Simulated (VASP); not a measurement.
# P (Pm-3m) in VASP: notebook

P is run at these levels: r2SCAN+rVV10; tasks: single point.

Everything below comes from runs of VASP 6.6.1. Logs are shortened: lines on timing, memory, paths and dates and some standing lists are left out, and cuts for length are marked.

### 1 The cell of the first run

Symmetry: Pm-3m, No. 221, cubic system. The conventional cell has a = 1.911 Å, b = 1.911 Å, c = 1.911 Å, α = 90.00°, β = 90.00°, γ = 90.00°. P (site symmetry m-3m) has 6 P at 1.91 Å within 2.5 Å.

This isn't the form of P at room conditions, which is orthorhombic.

### 2 Single point, r2SCAN+rVV10

Contents of POSCAR:

```
P
1.0
    1.9106944739      0.0000000000      0.0000000000
    0.0000000000      1.9106944739      0.0000000000
    0.0000000000      0.0000000000      1.9106944739
P
1
Direct
    0.0000000000      0.0000000000      0.0000000000
```

Contents of INCAR.step1:

```
PREC = Accurate
ENCUT = 550
ISMEAR = 0
SIGMA = 0.1
LREAL = F
LASPH = T
NELM = 120
NBANDS = 8
GGA = PE
ALGO = Normal
EDIFF = 1E-5
LWAVE = T
LCHARG = F
GGA_COMPAT = F
```

Contents of INCAR.step2:

```
PREC = Accurate
ENCUT = 550
EDIFF = 1E-6
ISMEAR = 0
SIGMA = 0.1
LREAL = F
LASPH = T
NELM = 120
ALGO = Normal
ISIF = 2
LWAVE = F
LCHARG = F
METAGGA = R2SCAN
LMIXTAU = T
LUSE_VDW = T
IVDW_NL = 2
BPARAM = 11.95
CPARAM = 0.0093
NBANDS = 8
ISTART = 1
GGA_COMPAT = F
```

Contents of KPOINTS:

```
regular mesh
0
Gamma
  20 20 20
```

Potentials or basis: VASP PAW PBE potentials, release 64 (P).

Launch:

```sh
$ cat potpaw_PBE.64/P/POTCAR > POTCAR
$ cp INCAR.step1 INCAR
$ mpirun -np 1 vasp_std > vasp.out
$ cp INCAR.step2 INCAR
$ mpirun -np 1 vasp_std > vasp.out
```

OUTCAR:

```text
PREC = Accurate
   ENCUT = 550
   EDIFF = 1E-6
   ISMEAR = 0
   LREAL = F
   LASPH = T
   NELM = 120
   ISIF = 2
   METAGGA = R2SCAN
   IVDW_NL = 2
   BPARAM = 11.95
   ISTART = 1

 ion  position               nearest neighbor table
   1  0.000  0.000  0.000-

  LATTYP: Found a simple cubic cell.
 ALAT       =     1.9106944739

  Lattice vectors:

 A1 = (   1.9106944739,   0.0000000000,   0.0000000000)
 A2 = (   0.0000000000,   1.9106944739,   0.0000000000)
 A3 = (   0.0000000000,   0.0000000000,   1.9106944739)

Analysis of symmetry for initial positions (statically):
=====================================================================
 Subroutine PRICEL returns:
 Original cell was already a primitive cell.

 Routine SETGRP: Setting up the symmetry group for a
 simple cubic supercell.

 Subroutine GETGRP returns: Found 48 space group operations
 (whereof 48 operations were pure point group operations)
 out of a pool of 48 trial point group operations.

The static configuration has the point symmetry O_h .

Analysis of symmetry for dynamics (positions and initial velocities):
=====================================================================
 Subroutine PRICEL returns:
 Original cell was already a primitive cell.

 Routine SETGRP: Setting up the symmetry group for a
 simple cubic supercell.

 Subroutine GETGRP returns: Found 48 space group operations
 (whereof 48 operations were pure point group operations)
 out of a pool of 48 trial point group operations.

The dynamic configuration has the point symmetry O_h .

 Subroutine INISYM returns: Found 48 space group operations
 (whereof 48 operations are pure point group operations),
 and found     1 'primitive' translations

----------------------------------------------------------------------------------------

                                     Primitive cell

  volume of cell :       6.9755

  direct lattice vectors                    reciprocal lattice vectors
     1.910694474  0.000000000  0.000000000     0.523369913  0.000000000  0.000000000
     0.000000000  1.910694474  0.000000000     0.000000000  0.523369913  0.000000000
     0.000000000  0.000000000  1.910694474     0.000000000  0.000000000  0.523369913

  length of vectors
     1.910694474  1.910694474  1.910694474     0.523369913  0.523369913  0.523369913

  position of ions in fractional coordinates (direct lattice)
     0.000000000  0.000000000  0.000000000

  ion indices of the primitive-cell ions
   primitive index   ion index
                 1           1

----------------------------------------------------------------------------------------

 KPOINTS: regular mesh

Automatic generation of k-mesh.
 Grid dimensions read from file:
 generate k-points for:   20   20   20

 Generating k-lattice:

  Cartesian coordinates                     Fractional coordinates (reciprocal lattice)
     0.026168496  0.000000000  0.000000000     0.050000000  0.000000000  0.000000000
     0.000000000  0.026168496  0.000000000     0.000000000  0.050000000  0.000000000
     0.000000000  0.000000000  0.026168496     0.000000000  0.000000000  0.050000000

  Length of vectors
     0.026168496  0.026168496  0.026168496

  Shift w.r.t. Gamma in fractional coordinates (k-lattice)
     0.000000000  0.000000000  0.000000000

 Subroutine IBZKPT returns following result:
 ===========================================

 Found    286 irreducible k-points:

 Following reciprocal coordinates:
            Coordinates               Weight
  0.000000  0.000000  0.000000      1.000000
  0.050000  0.000000  0.000000      6.000000
  0.100000  0.000000  0.000000      6.000000
  0.150000  0.000000  0.000000      6.000000
  0.200000  0.000000  0.000000      6.000000
  0.250000  0.000000  0.000000      6.000000
[... 16 lines left out ...]
  0.150000  0.100000  0.000000     24.000000
  0.200000  0.100000  0.000000     24.000000
 [... further k-points ...]
   k-points           NKPTS =    286   k-points in BZ     NKDIM =    286   number of bands    NBANDS=      8
   number of dos      NEDOS =    301   number of ions     NIONS =      1
   total plane-waves  NPLWV =   4096
   dimension x,y,z NGX =    16 NGY =   16 NGZ =   16
   dimension x,y,z NGXF=    32 NGYF=   32 NGZF=   32
   ions per type =               1
   NGX,Y,Z   is equivalent  to a cutoff of  13.92, 13.92, 13.92 a.u.
   NGXF,Y,Z  is equivalent  to a cutoff of  27.84, 27.84, 27.84 a.u.
 SYSTEM =  unknown system
   PREC   = accura    normal or accurate (medium, high low for compatibility)
   ISTART =      1    job   : 0-new  1-cont  2-samecut
   ICHARG =      0    charge: 1-file 2-atom 10-const
   ISPIN  =      1    spin polarized calculation?
   LNONCOLLINEAR =      F non collinear calculations
   LSORBIT =      F    spin-orbit coupling
   LASPH  =      T    aspherical Exc in radial PAW
   ENCUT  =  550.0 eV  40.42 Ry    6.36 a.u.   3.65  3.65  3.65*2*pi/ulx,y,z
   NELM   =    120;   NELMIN=  2; NELMDL=  0     # of ELM steps
   EDIFF  = 0.1E-05   stopping-criterion for ELM
   LREAL  =      F    real-space projection
   EDIFFG = 0.1E-04   stopping-criterion for IOM
   NSW    =      0    number of steps for IOM
   IBRION =     -1    ionic relax: 0-MD 1-quasi-New 2-CG
   NFREE  =      0    steps in history (QN), initial steepest desc. (CG)
   ISIF   =      2    stress and relaxation
   ISYM   =      2    0-nonsym 1-usesym 2-fastsym
   POTIM  = 0.5000    time-step for ionic-motion
   TEBEG  =    0.0;   TEEND  =   0.0 temperature during run
   PSTRESS=    0.0 pullay stress
   NELECT =       5.0000    total number of electrons
   NUPDOWN=      -1.0000    fix difference up-down
   EMIN   =  10.00;   EMAX   =-10.00  energy-range for DOS
   EFERMI =   0.00;   METHOD = LEGACY
   ISMEAR =     0;   SIGMA  =   0.10  broadening in eV -4-tet -1-fermi 0-gaus
   EFERMI_NEDOS =   21; number of points for ismear=-14 and -15
   IALGO  =     38    algorithm
   IMIX   =      4    mixing-type and parameters
     AMIX     =   0.40;   BMIX     =  1.00
     AMIX_MAG =   1.60;   BMIX_MAG =  1.00
  volume/ion in A,a.u.               =       6.98        47.07
  Fermi-wavevector in a.u.,A,eV,Ry     =   1.465121  2.768678 29.206000  2.146580
  Thomas-Fermi vector in A             =   2.581016
   LORBIT       =      0    0 simple, 1 ext, 2 COOP (PROOUT), +10 PAW based schemes
   METAGGA = R2SCAN    functional components
   LHFCALC =     F    Hartree Fock is set to
   AEXX    =    0.0000 exact exchange contribution
   IVDW_NL    =     2    kernel type
   BPARAM     =11.9500
   IVDW    =     0    specifies the selected vdW correction
   LEPSILON=     F    determine dielectric tensor
   LRPA    =     F    only Hartree local field effects (RPA)
 non-spin polarized calculation
 Gauss-broadening in eV      SIGMA  =   0.10
  energy-cutoff  :      550.00
  volume of cell :        6.98
 maximum number of plane-waves:       216
 NGX is ok and might be reduce to    16

 number of electron       5.0000000 magnetization

 Free energy of the ion-electron system (eV)
  ---------------------------------------------------
  ext. energy  EPLUGINS =         0.00000000
  ---------------------------------------------------
  free energy    TOTEN  =        -3.83047760 eV

  energy without entropy =       -3.82784188  energy(sigma->0) =       -3.82915974

 E-fermi :  22.7524     XC(G=0): -15.8036

 val. band max:       22.7422744493   @ k =   0.1500   0.1000   0.0500
 cond. band min:      22.7660905967   @ k =   0.4500   0.4000   0.1500
 fundamental gap:      0.0238161474
 Fermi energy:        22.7523571700

 k-point     1 :       0.0000    0.0000    0.0000
  band No.  band energies     occupation
      1      -4.0408      2.00000
      2      28.9786      0.00000
      3      28.9786      0.00000
      4      34.6081      0.00000
      5      34.6081      0.00000
      6      34.6081      0.00000
      7      51.6156      0.00000
      8      63.3871      0.00000

 k-point     2 :       0.0500    0.0000    0.0000
  band No.  band energies     occupation
      1      -3.9392      2.00000
      2      27.7450      0.00000
      3      29.0635      0.00000
      4      34.6874      0.00000
      5      34.6874      0.00000
      6      35.7529      0.00000
      7      51.9098      0.00000
      8      62.5246      0.00000

 k-point     3 :       0.1000    0.0000    0.0000
  band No.  band energies     occupation
      1      -3.6350      2.00000
      2      25.3234      0.00000
      3      29.3167      0.00000
      4      34.9254      0.00000
      5      34.9254      0.00000
      6      37.8972      0.00000
      7      52.7933      0.00000
      8      60.4940      0.00000

 k-point     4 :       0.1500    0.0000    0.0000
  band No.  band energies     occupation
      1      -3.1292      2.00000
      2      22.6400      1.88796
      3      29.7303      0.00000
      4      35.3227      0.00000
      5      35.3227      0.00000
      6      40.0960      0.00000
      7      54.2478      0.00000
      8      58.0269      0.00000

 k-point     5 :       0.2000    0.0000    0.0000
  band No.  band energies     occupation
      1      -2.4236      2.00000
      2      19.9295      2.00000
      3      30.2914      0.00000
      4      35.8802      0.00000
      5      35.8802      0.00000
      6      42.1241      0.00000
      7      55.4734      0.00000
      8      55.4734      0.00000
[... 177 lines left out ...]
 k-point    22 :       0.1000    0.1000    0.0000
  band No.  band energies     occupation
      1      -3.2301      2.00000
      2      24.6863      0.00000
      3      27.0035      0.00000
      4      35.2425      0.00000
      5      35.8531      0.00000
      6      40.3697      0.00000
      7      53.6587      0.00000
      8      57.0740      0.00000

 k-point    23 :       0.1500    0.1000    0.0000
  band No.  band energies     occupation
      1      -2.7253      2.00000
      2      22.6811      1.68663
      3      26.8394      0.00000
      4      35.6396      0.00000
      5      36.3619      0.00000
      6      42.5085      0.00000
      7      53.7927      0.00000
      8      55.4968      0.00000

 k-point    24 :       0.2000    0.1000    0.0000
  band No.  band energies     occupation
      1      -2.0213      2.00000
      2      20.1530      2.00000
      3      27.2919      0.00000
      4      36.1966      0.00000
      5      36.9209      0.00000
      6      44.5664      0.00000
      7      51.5124      0.00000
      8      55.5859      0.00000

 [... further k-points ...]

------------------------ aborting loop because EDIFF is reached ----------------------------------------

  FORCE on cell =-STRESS in cart. coord.  units (eV):
  Direction    XX          YY          ZZ          XY          YZ          ZX
  --------------------------------------------------------------------------------------
  -------------------------------------------------------------------------------------
  Total       17.1799591     17.1799591     17.1799591      0.0000000      0.0000000     -0.0000000
  in kB     3946.0171276   3946.0171276   3946.0171276      0.0000000      0.0000000     -0.0000000
  external PRESSURE =    3946.0171276 kB  Pullay stress =       0.0000000 kB

 VOLUME and BASIS-vectors are now :
 -----------------------------------------------------------------------------
  energy-cutoff  :      550.00
  volume of cell :        6.98
      direct lattice vectors                 reciprocal lattice vectors
     1.910694474  0.000000000  0.000000000     0.523369913  0.000000000  0.000000000
     0.000000000  1.910694474  0.000000000     0.000000000  0.523369913  0.000000000
     0.000000000  0.000000000  1.910694474     0.000000000  0.000000000  0.523369913

 POSITION                                       TOTAL-FORCE (eV/Angst)
 -----------------------------------------------------------------------------------
      0.00000      0.00000      0.00000         0.000000      0.000000      0.000000
 -----------------------------------------------------------------------------------
    total drift:                               -0.000000     -0.000000     -0.000000

  FREE ENERGIE OF THE ION-ELECTRON SYSTEM (eV)
  ---------------------------------------------------
  free  energy   TOTEN  =        -3.8304775954 eV

  energy  without entropy=       -3.8278418828  energy(sigma->0) =       -3.82915974
```

It took 44 s on 1 thread of Intel Xeon 8259CL, shared host; peak memory 0.15 GiB.

What came out:

- Free energy: -3.8305 eV
- Pressure: 394.6 GPa
- Band gap on the k mesh: zero (an odd number of electrons rules out a gap without spin polarisation)

Caveat: the cell stands under pressure; the PAW data sets were made with another functional, which shifts forces and pressure a little; an odd number of electrons without spin polarisation forces a metal; a magnetic or distorted state may lie lower.

### 3 Single point, r2SCAN+rVV10

This run uses another cell than the first one, of 7.57 Å³/atom.

Contents of POSCAR:

```
P
1.0
    1.9637635936      0.0000000000      0.0000000000
    0.0000000000      1.9637635936      0.0000000000
    0.0000000000      0.0000000000      1.9637635936
P
1
Direct
    0.0000000000      0.0000000000      0.0000000000
```

Contents of INCAR.step1:

```
PREC     = Accurate       # precision mode
ENCUT    = 550            # plane-wave cutoff, eV
ISMEAR   = 0              # smearing method
SIGMA    = 0.1            # smearing width, eV
LREAL    = F              # projectors in reciprocal space
LASPH    = T              # aspherical terms in the spheres
NELM     = 120            # most SCF steps
NBANDS   = 8              # bands
GGA      = PE             # functional
ALGO     = Normal         # electronic algorithm
EDIFF    = 1E-5           # SCF threshold, eV
LWAVE    = T              # write WAVECAR
LCHARG   = F              # write CHGCAR
GGA_COMPAT= F
```

Contents of INCAR.step2:

```
PREC     = Accurate       # precision mode
ENCUT    = 550            # plane-wave cutoff, eV
EDIFF    = 1E-6           # SCF threshold, eV
ISMEAR   = 0              # smearing method
SIGMA    = 0.1            # smearing width, eV
LREAL    = F              # projectors in reciprocal space
LASPH    = T              # aspherical terms in the spheres
NELM     = 120            # most SCF steps
ALGO     = Normal         # electronic algorithm
ISIF     = 2              # what is computed and relaxed
LWAVE    = F              # write WAVECAR
LCHARG   = F              # write CHGCAR
METAGGA  = R2SCAN         # meta-GGA
LMIXTAU  = T            
LUSE_VDW = T            
IVDW_NL  = 2            
BPARAM   = 11.95        
CPARAM   = 0.0093       
NBANDS   = 8              # bands
ISTART   = 1            
GGA_COMPAT= F
```

Contents of KPOINTS:

```
Automatic mesh
0
Gamma
  20 20 20
```

Potentials or basis: VASP PAW PBE potentials, release 64 (P).

Launch:

```sh
$ cat potpaw_PBE.64/P/POTCAR > POTCAR
$ cp INCAR.step1 INCAR
$ mpirun -np 1 vasp_std > vasp.out
$ cp INCAR.step2 INCAR
$ mpirun -np 1 vasp_std > vasp.out
```

Run time: 44 s. Hardware: 1 thread of Intel Xeon 8259CL, shared host; peak memory 0.16 GiB.

The run converged. Its results:

- Free energy: -5.1086 eV
- Pressure: 295.8 GPa
- Band gap on the k mesh: zero (an odd number of electrons rules out a gap without spin polarisation)

Levels at points of the mesh, in eV from the Fermi level:
| k point | band 1 | band 2 | band 3 | band 4 | band 5 |
| --- | --- | --- | --- | --- | --- |
| (0.00, 0.00, 0.00) | -25.55 | 6.33 | 6.33 | 10.91 | 10.91 |
| (0.50, 0.00, 0.00) | -16.56 | -15.80 | 11.03 | 18.25 | 18.25 |
| (0.50, 0.50, 0.00) | -8.82 | -8.82 | -6.09 | -3.79 | 24.02 |
| (0.50, 0.50, 0.50) | -1.92 | -1.92 | -1.92 | 2.31 | 2.31 |

Caveat: the cell stands under pressure; the PAW data sets were made with another functional, which shifts forces and pressure a little; an odd number of electrons without spin polarisation forces a metal; a magnetic or distorted state may lie lower.

The gap in the log of VASP goes by the Fermi energy; the results here count the filled bands.